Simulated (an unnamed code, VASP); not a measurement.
# AlRu in VASP and in the unnamed code

File POSCAR:

```
AlRu
1.0
    2.9826244058      0.0000000000      0.0000000000
    0.0000000000      2.9826244058      0.0000000000
    0.0000000000      0.0000000000      2.9826244058
Al Ru
1 1
Direct
    0.0000000000      0.0000000000      0.0000000000
    0.5000000000      0.5000000000      0.5209547001
```

File INCAR.step1:

```
PREC = Accurate ; ENCUT = 520
ISMEAR = 0 ; SIGMA = 0.15
LREAL = F ; LASPH = T
NELM = 100 ; NBANDS = 16
GGA = PE ; ALGO = Normal
EDIFF = 1E-4 ; LWAVE = T
LCHARG = F
```

INCAR.step2

```
PREC = Accurate ; ENCUT = 520
EDIFF = 1E-6 ; ISMEAR = 0
SIGMA = 0.15 ; LREAL = F
LASPH = T ; NELM = 100
ALGO = Normal ; ISIF = 2
LWAVE = F ; LCHARG = T
METAGGA = R2SCAN ; LMIXTAU = T
LELF = T ; LVHAR = T
NBANDS = 16 ; ISTART = 1
```

The input KPOINTS:

```
regular mesh
0
Gamma
  20 20 20
```

Input for the unnamed code:

```yaml
crystal:
  lattice:
    - [2.9826244058, 0.0, 0.0]
    - [0.0, 2.9826244058, 0.0]
    - [0.0, 0.0, 2.9826244058]
  atoms:
    - { symbol: Al, position: [0.0, 0.0, 0.0] }
    - { symbol: Ru, position: [0.5, 0.5, 0.5209547001] }
basis:
  ecutwfc: 500
kpoints:
  mp_grid: { grid: [20, 20, 20] }
hamiltonian:
  xc: r2scan
scf:
  occupations: { method: gaussian, width: 0.15 }
output:
  forces: true
  stress: true
  eigenvalues: true
```

Change from the starting cell: all Ru atoms moved +0.062 Å, as atom 2 along Cartesian [0 0 1].

Alike in both runs: task single point; functional r2SCAN; k mesh 20 × 20 × 20; occupations gaussian, width 0.15 eV; no spin polarisation.

|  | VASP | unnamed code |
| --- | --- | --- |
| version | VASP 6.6.1 | unnamed code |
| potentials or method | VASP PAW PBE potentials, release 64 (Al, Ru_pv) | scalar-relativistic, plane waves, PAW |
| plane-wave cutoff (eV) | 520 | 500 |
| valence electrons in the cell | 17 | 19 |

```tsv
	VASP	unnamed code	unnamed code less VASP
gap on the k mesh at the Fermi level (eV)	none	none	-
pressure (GPa)	0.4	0.3	-0.14
traceless stress, the component that is largest in VASP (GPa)	-0.22	-0.21	+0.005
rms of the force components (eV/Å)	0.298	0.295	-0.0035
```

VASP's potentials were made for PBE, not for r2SCAN. Atom by atom the forces differ by 0.004 eV/Å (rms over components). A gap of «none» marks a metal or a gap that the smearing closes. VASP's potentials hold 17 valence electrons a cell and the unnamed code's 19, so a difference there can come from the potentials and not from the codes.

Cost of the runs:

|  | VASP | unnamed code |
| --- | --- | --- |
| wall time | not given | 39 s |
| run on | 1 core | 1 thread |
| processor | virtual AMD Turin | Intel Xeon at 2.7 GHz |
| launch command | `mpirun -np 1 vasp_std > vasp.out` | `dft run input.yaml --threads 1 --pin off --max-ram 2560MiB --backend cpu --events-out ev --progress --plain --runs-dir out` |

Each time is that of a single run on a host shared with other jobs, which can slow it. A time includes anything else that the run computed. The unnamed code was a development build. These times show the scale of the cost.
